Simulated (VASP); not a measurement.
# MgF2 (P4_2/mnm) in VASP: further runs, part 2 of 2

VASP 6.6.1.

### Step 3. Relaxation of shape and atoms at fixed volume, r2SCAN (10.19 Å³/atom)

This run uses another cell than the first one, of 10.19 Å³/atom.

The input, POSCAR:

```
MgF2
1.0
    4.5244283095      0.0000000000      0.0000000000
    0.0000000000      4.5244283095      0.0000000000
    0.0000000000      0.0000000000      2.9880172233
Mg F
2 4
Direct
    0.0000000000      0.0000000000      0.0000000000
    0.5000000000      0.5000000000      0.5000000000
    0.3024310641      0.3024310641      0.0000000000
    0.1975689359      0.8024310641      0.5000000000
    0.6975689359      0.6975689359      0.0000000000
    0.8024310641      0.1975689359      0.5000000000
```

The input, INCAR.step1:

```
ALGO = Normal
EDIFF = 1E-5
EDIFFG = -0.005
ENCUT = 660
GGA = PE
GGA_COMPAT = False
IBRION = 2
ISIF = 3
ISMEAR = 0
LASPH = True
LCHARG = False
LREAL = False
LWAVE = True
NELM = 120
NELMIN = 4
NSW = 100
PREC = Accurate
SIGMA = 0.02
```

The input, INCAR.step2:

```
ALGO = Normal
EDIFF = 1E-7
EDIFFG = -0.01
ENCUT = 660
GGA_COMPAT = False
IBRION = 2
ISIF = 4
ISMEAR = 0
ISTART = 1
LASPH = True
LCHARG = False
LMIXTAU = True
LREAL = False
LWAVE = False
METAGGA = R2SCAN
NELM = 120
NELMIN = 4
NSW = 50
PREC = Accurate
SIGMA = 0.02
```

The input, KPOINTS:

```
k-points
0
Gamma
  6 6 8
```

Potentials or basis: VASP PAW PBE potentials, release 64 (Mg, F).

On the command line:

```bash
cat potpaw_PBE.64/Mg/POTCAR potpaw_PBE.64/F/POTCAR > POTCAR
cp INCAR.step1 INCAR
mpirun -np 1 vasp_std > vasp.out
cp INCAR.step2 INCAR
mpirun -np 1 vasp_std > vasp.out
```

OUTCAR:

```text
EDIFF = 1E-7
   EDIFFG = -0.01
   ENCUT = 660
   IBRION = 2
   ISIF = 4
   ISMEAR = 0
   ISTART = 1
   LASPH = True
   LREAL = False
   METAGGA = R2SCAN
   NELM = 120
   NELMIN = 4
   NSW = 50
   PREC = Accurate

 ion  position               nearest neighbor table
   1  0.000  0.000  0.000-   3 1.94   5 1.94   4 1.96   6 1.96   4 1.96   6 1.96   2 3.53   2 3.53
                             2 3.53   2 3.53   2 3.53   2 3.53   2 3.53   2 3.53
   2  0.500  0.500  0.500-   4 1.94   6 1.94   5 1.96   3 1.96   3 1.96   5 1.96   1 3.53   1 3.53
                             1 3.53   1 3.53   1 3.53   1 3.53   1 3.53   1 3.53
   3  0.302  0.302  0.000-   1 1.94   2 1.96   2 1.96
   4  0.198  0.802  0.500-   2 1.94   1 1.96   1 1.96
   5  0.698  0.698  0.000-   1 1.94   2 1.96   2 1.96
   6  0.802  0.198  0.500-   2 1.94   1 1.96   1 1.96

  LATTYP: Found a simple tetragonal cell.
 ALAT       =     4.5244283095
 C/A-ratio  =     0.6604187356

  Lattice vectors:

 A1 = (   4.5244283095,   0.0000000000,   0.0000000000)
 A2 = (   0.0000000000,   4.5244283095,   0.0000000000)
 A3 = (   0.0000000000,   0.0000000000,   2.9880172233)

Analysis of symmetry for initial positions (statically):
=====================================================================
 Subroutine PRICEL returns:
 Original cell was already a primitive cell.

 Routine SETGRP: Setting up the symmetry group for a
 simple tetragonal supercell.

 Subroutine GETGRP returns: Found 16 space group operations
 (whereof  8 operations were pure point group operations)
 out of a pool of 16 trial point group operations.

The static configuration has the point symmetry D_2h.
 The point group associated with its full space group is D_4h.

Analysis of symmetry for dynamics (positions and initial velocities):
=====================================================================
 Subroutine PRICEL returns:
 Original cell was already a primitive cell.

 Routine SETGRP: Setting up the symmetry group for a
[... 195 lines left out ...]
    total drift:                                0.000000     -0.000000      0.000000

  FREE ENERGIE OF THE ION-ELECTRON SYSTEM (eV)
  ---------------------------------------------------
  free  energy   TOTEN  =       -43.7925047270 eV

  energy  without entropy=      -43.7925047269  energy(sigma->0) =      -43.79250473

--------------------------------------- Ionic step        2  -------------------------------------------

 number of electron      31.9999994 magnetization

 Free energy of the ion-electron system (eV)
  ---------------------------------------------------
  ext. energy  EPLUGINS =         0.00000000
  ---------------------------------------------------
  free energy    TOTEN  =       -43.79274252 eV

  energy without entropy =      -43.79274252  energy(sigma->0) =      -43.79274252

 E-fermi :  -1.3793     XC(G=0): -10.5847

 val. band max:       -1.4580669388   @ k =   0.0000   0.0000   0.0000
 cond. band min:       7.0238723430   @ k =   0.0000   0.0000   0.0000
 fundamental gap:      8.4819392818
 Fermi energy:        -1.3792723875

 k-point     1 :       0.0000    0.0000    0.0000
  band No.  band energies     occupation
      1     -23.5719      2.00000
      2     -22.6688      2.00000
      3     -22.6688      2.00000
      4     -22.5597      2.00000
      5      -5.7542      2.00000
      6      -4.2459      2.00000
[... 541 lines left out ...]
     19      14.7067      0.00000
     20      14.7067      0.00000

 [... further k-points ...]

------------------------ aborting loop because EDIFF is reached ----------------------------------------

  FORCE on cell =-STRESS in cart. coord.  units (eV):
  Direction    XX          YY          ZZ          XY          YZ          ZX
  --------------------------------------------------------------------------------------
  -------------------------------------------------------------------------------------
  Total        2.2599239      2.2599239      2.2962770      0.0000000      0.0000000      0.0000000
  in kB       59.1962066     59.1962066     60.1484359      0.0000000      0.0000000      0.0000000
  external PRESSURE =      59.5136163 kB  Pullay stress =       0.0000000 kB

 VOLUME and BASIS-vectors are now :
 -----------------------------------------------------------------------------
  energy-cutoff  :      660.00
  volume of cell :       61.17
      direct lattice vectors                 reciprocal lattice vectors
     4.522569999 -0.000000000  0.000000000     0.221113217  0.000000000  0.000000000
     0.000000000  4.522569999  0.000000000     0.000000000  0.221113217  0.000000000
     0.000000000  0.000000000  2.990473263     0.000000000  0.000000000  0.334395232

 POSITION                                       TOTAL-FORCE (eV/Angst)
 -----------------------------------------------------------------------------------
      0.00000      4.52257      0.00000         0.000000      0.000000      0.000000
      2.26128      2.26128      1.49524         0.000000      0.000000      0.000000
      1.36648      1.36648      2.99047        -0.004018     -0.004018      0.000000
      0.89481      3.62776      1.49524         0.004018     -0.004018      0.000000
      3.15609      3.15609      0.00000         0.004018      0.004018      0.000000
      3.62776      0.89481      1.49524        -0.004018      0.004018      0.000000
 -----------------------------------------------------------------------------------
    total drift:                                0.000000      0.000000     -0.000000

  FREE ENERGIE OF THE ION-ELECTRON SYSTEM (eV)
  ---------------------------------------------------
  free  energy   TOTEN  =       -43.7927425215 eV

  energy  without entropy=      -43.7927425215  energy(sigma->0) =      -43.79274252

 reached required accuracy - stopping structural energy minimisation
```

OSZICAR.step1:

```text
N       E                     dE             d eps       ncg     rms          rms(c)
DAV:   1     0.229846515843E+03    0.22985E+03   -0.21177E+04  2088   0.184E+03
DAV:   2    -0.233029870857E+02   -0.25315E+03   -0.24467E+03  2576   0.378E+02
DAV:   3    -0.338272324034E+02   -0.10524E+02   -0.10501E+02  2344   0.785E+01
[... 51 lines left out ...]
       N       E                     dE             d eps       ncg     rms          rms(c)
DAV:   1    -0.315359041801E+02   -0.99522E-03   -0.17190E-02  2176   0.124E+00    0.251E-01
DAV:   2    -0.315349680827E+02    0.93610E-03   -0.43062E-03  2204   0.529E-01    0.309E-02
DAV:   3    -0.315349558613E+02    0.12221E-04   -0.29581E-05  1692   0.507E-02    0.163E-02
DAV:   4    -0.315349498758E+02    0.59855E-05   -0.60050E-06  1108   0.270E-02
   8 F= -.31534950E+02 E0= -.31534950E+02  d E =-.410092E-04
```

It took 13 min on 1 thread of Oxide Virtual Turin-like, shared host; peak memory 0.23 GiB.

Results:

| Item | Value |
| --- | --- |
| Free energy | -43.7927 eV |
| Energy gained by relaxing | 0.0 meV/atom |
| Ionic steps | 2 |
| Pressure after relaxing | 6.0 GPa |
| Largest force after relaxing | 0.006 eV/Å |
| Band gap on the k mesh | 8.48 eV |

Forces on the atoms (eV/Å):
```
Mg   0.000  0.000  0.000
Mg   0.000  0.000  0.000
F   -0.004 -0.004  0.000
F    0.004 -0.004  0.000
F    0.004  0.004  0.000
F   -0.004  0.004  0.000
```

Stress tensor (GPa, compression positive):
```
5.92 0.00 0.00
0.00 5.92 0.00
0.00 0.00 6.01
```

The path:
```
step  energy change (eV)  largest force (eV/Å)  pressure (GPa)  volume (Å³)
   1              0.0000                0.0378            6.01        61.17
   2             -0.0002                0.0057            5.95        61.17
```

Final structure:
```
Mg F
1.0
     4.52257    0.00000    0.00000
     0.00000    4.52257    0.00000
     0.00000    0.00000    2.99047
Mg F
2 4
Direct
  0.00000 0.00000 0.00000
  0.50000 0.50000 0.50000
  0.30215 0.30215 0.00000
  0.19785 0.80215 0.50000
  0.69785 0.69785 0.00000
  0.80215 0.19785 0.50000
```

Caveat: the PAW data sets were made with another functional, which shifts forces and pressure a little. A k mesh can miss the band edges.
